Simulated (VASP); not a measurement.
# Tm (Fm-3m) in VASP: single point with PBE

Aim: the single point of Tm with PBE.

Program: VASP 6.6.1. These are calculated values, not measurements. Logs are shortened: lines on timing, memory, paths and dates and some standing lists are left out, and cuts for length are marked.

### 1 The cell of the first run

The structure is cubic, space group Fm-3m (No. 225). The conventional cell has a = 5.195 Å, b = 5.195 Å, c = 5.195 Å, α = 90.00°, β = 90.00°, γ = 90.00°. Within 4.8 Å of Tm (site symmetry m-3m) lie 12 Tm at 3.67 Å.

This isn't the form of Tm at room conditions, which is hcp.

### 2 Single point, PBE, collinear spin, ferromagnetic start

The input, POSCAR:

```
Tm
1.0
    0.0000000000      2.5973515433      2.5973515433
    2.5973515433      0.0000000000      2.5973515433
    2.5973515433      2.5973515433      0.0000000000
Tm
1
Direct
    0.0000000000      0.0000000000      0.0000000000
```

The input, INCAR.step1:

```
SYSTEM = Tm
PREC = Accurate
ENCUT = 520
EDIFF = 1E-6
ISMEAR = -1
SIGMA = 0.05
LREAL = .FALSE.
LASPH = .TRUE.
NELM = 150
ALGO = Normal
ISIF = 2
LWAVE = .FALSE.
LCHARG = .TRUE.
ISPIN = 2
MAGMOM = 2
LMAXMIX = 6
GGA = PE
NBANDS = 22
```

The input, KPOINTS.step1:

```
Automatic mesh
0
G
  15 15 15
  0 0 0
```

The input, INCAR.step2:

```
SYSTEM = Tm
PREC = Accurate
ENCUT = 520
EDIFF = 1E-6
ISMEAR = -5
SIGMA = 0.05
LREAL = .FALSE.
LASPH = .TRUE.
NELM = 150
ALGO = Normal
ISIF = 2
LWAVE = .FALSE.
LCHARG = .FALSE.
ISPIN = 2
MAGMOM = 2
LORBIT = 10
LMAXMIX = 6
GGA = PE
NEDOS = 2001
ICHARG = 11
```

The input, KPOINTS.step2:

```
Automatic mesh
0
G
  23 23 23
  0 0 0
```

Potentials or basis: VASP PAW PBE potentials, release 64 (Tm).

Run with:

```bash
cat potpaw_PBE.64/Tm/POTCAR > POTCAR
cp INCAR.step1 INCAR
cp KPOINTS.step1 KPOINTS
mpirun -np 1 vasp_std > vasp.out
cp INCAR.step2 INCAR
cp KPOINTS.step2 KPOINTS
mpirun -np 1 vasp_std > vasp.out
```

OUTCAR:

```text
SYSTEM = Tm
   PREC = Accurate
   ENCUT = 520
   EDIFF = 1E-6
   ISMEAR = -5
   LREAL = .FALSE.
   LASPH = .TRUE.
   NELM = 150
   ISIF = 2
   ISPIN = 2
   LORBIT = 10
   GGA = PE
   ICHARG = 11

 ion  position               nearest neighbor table
   1  0.000  0.000  0.000-

  LATTYP: Found a face centered cubic cell.
 ALAT       =     5.1947030866

  Lattice vectors:

 A1 = (   0.0000000000,   2.5973515433,   2.5973515433)
 A2 = (   2.5973515433,   0.0000000000,   2.5973515433)
 A3 = (   2.5973515433,   2.5973515433,   0.0000000000)

Analysis of symmetry for initial positions (statically):
=====================================================================
 Subroutine PRICEL returns:
 Original cell was already a primitive cell.

 Routine SETGRP: Setting up the symmetry group for a
 face centered cubic supercell.

 Subroutine GETGRP returns: Found 48 space group operations
 (whereof 48 operations were pure point group operations)
 out of a pool of 48 trial point group operations.

The static configuration has the point symmetry O_h .

Analysis of symmetry for dynamics (positions and initial velocities):
=====================================================================
 Subroutine PRICEL returns:
 Original cell was already a primitive cell.

 Routine SETGRP: Setting up the symmetry group for a
 face centered cubic supercell.

 Subroutine GETGRP returns: Found 48 space group operations
 (whereof 48 operations were pure point group operations)
 out of a pool of 48 trial point group operations.

The dynamic configuration has the point symmetry O_h .

Analysis of structural, dynamic, and magnetic symmetry:
=====================================================================
 Subroutine PRICEL returns:
 Original cell was already a primitive cell.

 Routine SETGRP: Setting up the symmetry group for a
 face centered cubic supercell.

 Subroutine GETGRP returns: Found 48 space group operations
 (whereof 48 operations were pure point group operations)
 out of a pool of 48 trial point group operations.

The overall configuration has the point symmetry O_h .

 Subroutine INISYM returns: Found 48 space group operations
 (whereof 48 operations are pure point group operations),
 and found     1 'primitive' translations

----------------------------------------------------------------------------------------

                                     Primitive cell

  volume of cell :      35.0447

  direct lattice vectors                    reciprocal lattice vectors
     0.000000000  2.597351543  2.597351543    -0.192503784  0.192503784  0.192503784
     2.597351543  0.000000000  2.597351543     0.192503784 -0.192503784  0.192503784
     2.597351543  2.597351543  0.000000000     0.192503784  0.192503784 -0.192503784

  length of vectors
     3.673209779  3.673209779  3.673209779     0.333426334  0.333426334  0.333426334

  position of ions in fractional coordinates (direct lattice)
     0.000000000  0.000000000  0.000000000

  ion indices of the primitive-cell ions
   primitive index   ion index
                 1           1

----------------------------------------------------------------------------------------

 KPOINTS: Automatic mesh

Automatic generation of k-mesh.
 Grid dimensions read from file:
 generate k-points for:   23   23   23

 Generating k-lattice:

  Cartesian coordinates                     Fractional coordinates (reciprocal lattice)
    -0.008369730  0.008369730  0.008369730     0.043478261  0.000000000  0.000000000
     0.008369730 -0.008369730  0.008369730     0.000000000  0.043478261  0.000000000
     0.008369730  0.008369730 -0.008369730     0.000000000  0.000000000  0.043478261

  Length of vectors
     0.014496797  0.014496797  0.014496797

  Shift w.r.t. Gamma in fractional coordinates (k-lattice)
     0.000000000  0.000000000  0.000000000

 TETIRR: Found   1662 inequivalent tetrahedra from    73002

 Subroutine IBZKPT returns following result:
 ===========================================

 Found    364 irreducible k-points:

 Following reciprocal coordinates:
            Coordinates               Weight
  0.000000  0.000000  0.000000      1.000000
  0.043478  0.000000  0.000000      8.000000
  0.086957  0.000000  0.000000      8.000000
  0.130435  0.000000  0.000000      8.000000
  0.173913  0.000000  0.000000      8.000000
  0.217391  0.000000  0.000000      8.000000
[... 16 lines left out ...]
  0.478261  0.043478  0.000000     24.000000
 -0.478261  0.043478  0.000000     24.000000
 [... further k-points ...]
   k-points           NKPTS =    364   k-points in BZ     NKDIM =    364   number of bands    NBANDS=     16
   number of dos      NEDOS =   2001   number of ions     NIONS =      1
   total plane-waves  NPLWV =  21952
   dimension x,y,z NGX =    28 NGY =   28 NGZ =   28
   dimension x,y,z NGXF=    56 NGYF=   56 NGZF=   56
   ions per type =               1
   NGX,Y,Z   is equivalent  to a cutoff of  12.67, 12.67, 12.67 a.u.
   NGXF,Y,Z  is equivalent  to a cutoff of  25.35, 25.35, 25.35 a.u.
 SYSTEM =  Tm
   PREC   = accura    normal or accurate (medium, high low for compatibility)
   ISTART =      0    job   : 0-new  1-cont  2-samecut
   ICHARG =     11    charge: 1-file 2-atom 10-const
   ISPIN  =      2    spin polarized calculation?
   LNONCOLLINEAR =      F non collinear calculations
   LSORBIT =      F    spin-orbit coupling
   LASPH  =      T    aspherical Exc in radial PAW
   ENCUT  =  520.0 eV  38.22 Ry    6.18 a.u.   6.83  6.83  6.83*2*pi/ulx,y,z
   NELM   =    150;   NELMIN=  2; NELMDL=  0     # of ELM steps
   EDIFF  = 0.1E-05   stopping-criterion for ELM
   LREAL  =      F    real-space projection
   EDIFFG = 0.1E-04   stopping-criterion for IOM
   NSW    =      0    number of steps for IOM
   IBRION =     -1    ionic relax: 0-MD 1-quasi-New 2-CG
   NFREE  =      0    steps in history (QN), initial steepest desc. (CG)
   ISIF   =      2    stress and relaxation
   ISYM   =      2    0-nonsym 1-usesym 2-fastsym
   POTIM  = 0.5000    time-step for ionic-motion
   TEBEG  =    0.0;   TEEND  =   0.0 temperature during run
   PSTRESS=    0.0 pullay stress
   NELECT =      23.0000    total number of electrons
   NUPDOWN=      -1.0000    fix difference up-down
   EMIN   =  10.00;   EMAX   =-10.00  energy-range for DOS
   EFERMI =   0.00;   METHOD = LEGACY
   ISMEAR =    -5;   SIGMA  =   0.05  broadening in eV -4-tet -1-fermi 0-gaus
   EFERMI_NEDOS =   21; number of points for ismear=-14 and -15
   IALGO  =     38    algorithm
   IMIX   =      4    mixing-type and parameters
     AMIX     =   0.40;   BMIX     =  1.00
     AMIX_MAG =   1.60;   BMIX_MAG =  1.00
  volume/ion in A,a.u.               =      35.04       236.49
  Fermi-wavevector in a.u.,A,eV,Ry     =   1.422689  2.688493 27.538799  2.024045
  Thomas-Fermi vector in A             =   2.543366
   LORBIT       =     10    0 simple, 1 ext, 2 COOP (PROOUT), +10 PAW based schemes
   GGA     = PE    functional components
   LHFCALC =     F    Hartree Fock is set to
   AEXX    =    0.0000 exact exchange contribution
   IVDW    =     0    specifies the selected vdW correction
   LEPSILON=     F    determine dielectric tensor
   LRPA    =     F    only Hartree local field effects (RPA)
 spin polarized calculation
 Fermi weights with tetrahedron method with Bloechl corrections
  energy-cutoff  :      520.00
  volume of cell :       35.04
 maximum number of plane-waves:       958

 number of electron      23.0000009 magnetization       1.0127080

 Free energy of the ion-electron system (eV)
  ---------------------------------------------------
  ext. energy  EPLUGINS =         0.00000000
  ---------------------------------------------------
  free energy    TOTEN  =        -3.99451074 eV

  energy without entropy =       -3.99451074  energy(sigma->0) =       -3.99451074

 E-fermi :   1.7686     XC(G=0):  -9.5768

 val. band max:        1.7689742304   @ k =  -0.1739   0.1739   0.0000
 cond. band min:       1.7671943863   @ k =  -0.4783   0.4783   0.0435
 fundamental gap:     -0.0017798441
 Fermi energy:         1.7686328285

 spin component 1

 k-point     1 :       0.0000    0.0000    0.0000
  band No.  band energies     occupation
      1     -48.7347      1.00000
      2     -21.7825      1.00000
      3     -21.7825      1.00000
      4     -21.7825      1.00000
      5      -3.2019      1.00000
      6       0.0019      1.00000
[... 8 lines left out ...]
     15       4.5499      0.00000
     16       6.7056      0.00000
[... 419 lines left out ...]
 k-point    24 :      -0.4783    0.0435    0.0000
  band No.  band energies     occupation
      1     -48.7128      1.00000
      2     -22.1718      1.00000
      3     -21.8410      1.00000
      4     -21.8367      1.00000
      5       0.0825      1.00000
      6       0.0870      1.00000
[... 8 lines left out ...]
     15       4.3823      0.00000
     16       8.2291      0.00000

 [... further k-points ...]

 spin component 2

 k-point     1 :       0.0000    0.0000    0.0000
  band No.  band energies     occupation
      1     -48.2189      1.00000
      2     -21.4433      1.00000
      3     -21.4432      1.00000
      4     -21.4432      1.00000
      5      -3.4162      1.00000
      6       1.4121      1.00000
[... 8 lines left out ...]
     15       4.4988      0.00000
     16       6.7205      0.00000
[... 419 lines left out ...]
 k-point    24 :      -0.4783    0.0435    0.0000
  band No.  band energies     occupation
      1     -48.1956      1.00000
      2     -21.8573      1.00000
      3     -21.5051      1.00000
      4     -21.5005      1.00000
      5      -0.1152      1.00000
      6       1.2974      1.00000
[... 8 lines left out ...]
     15       4.3268      0.00000
     16       8.3237      0.00000

 [... further k-points ...]

------------------------ aborting loop because EDIFF is reached ----------------------------------------

  FORCE on cell =-STRESS in cart. coord.  units (eV):
  Direction    XX          YY          ZZ          XY          YZ          ZX
  --------------------------------------------------------------------------------------
  -------------------------------------------------------------------------------------
  Total       -6.3426117     -6.3426117     -6.3426117      0.0000000      0.0000000     -0.0000000
  in kB     -289.9722963   -289.9722963   -289.9722963      0.0000000      0.0000000     -0.0000000
  external PRESSURE =    -289.9722963 kB  Pullay stress =       0.0000000 kB

 VOLUME and BASIS-vectors are now :
 -----------------------------------------------------------------------------
  energy-cutoff  :      520.00
  volume of cell :       35.04
      direct lattice vectors                 reciprocal lattice vectors
     0.000000000  2.597351543  2.597351543    -0.192503784  0.192503784  0.192503784
     2.597351543  0.000000000  2.597351543     0.192503784 -0.192503784  0.192503784
     2.597351543  2.597351543  0.000000000     0.192503784  0.192503784 -0.192503784

 POSITION                                       TOTAL-FORCE (eV/Angst)
 -----------------------------------------------------------------------------------
      0.00000      0.00000      0.00000        -0.000000      0.000000      0.000000
 -----------------------------------------------------------------------------------
    total drift:                                0.000000      0.000000      0.000000

  FREE ENERGIE OF THE ION-ELECTRON SYSTEM (eV)
  ---------------------------------------------------
  free  energy   TOTEN  =        -3.9945107368 eV

  energy  without entropy=       -3.9945107368  energy(sigma->0) =       -3.99451074

 total charge

# of ion       s       p       d       f       tot
--------------------------------------------------
    1        2.205   5.937   0.311  12.573  21.025

 magnetization (x)

# of ion       s       p       d       f       tot
--------------------------------------------------
    1        0.004  -0.036  -0.057   1.229   1.140
```

Run time: 7.8 min. Hardware: 1 thread of AMD EPYC 9R45 (Zen 5), shared host; peak memory 0.42 GiB.

Results:

| Quantity | Value |
| --- | --- |
| Net moment | 1.01 μB per cell |
| Site moments | Tm +1.14 μB |
| Valence electrons inside the program's atomic spheres | Tm 21.02 |

Levels at points of the mesh, in eV from the Fermi level:
Spin up:
```
           k point  band 8  band 9  band 10  band 11  band 12  band 13  band 14  band 15  band 16
(0.00, 0.00, 0.00)   -1.22   -1.22    -0.95    -0.95    -0.95     2.78     2.78     2.78     4.94
```
Spin down:
```tsv
k point	band 9	band 10	band 11	band 12	band 13	band 14
(0.00, 0.00, 0.00)	-0.10	-0.10	-0.10	-0.02	2.73	2.73
```

Caveat: the magnetic or orbital state may not be the lowest; spin-orbit coupling is left out, which moves the levels of the heavy elements; semilocal functionals describe open f shells poorly, which spoils levels, moments and volumes; tetrahedron occupations give inexact forces and stress in metals. The state reached can hang on the start; a lower one may exist.
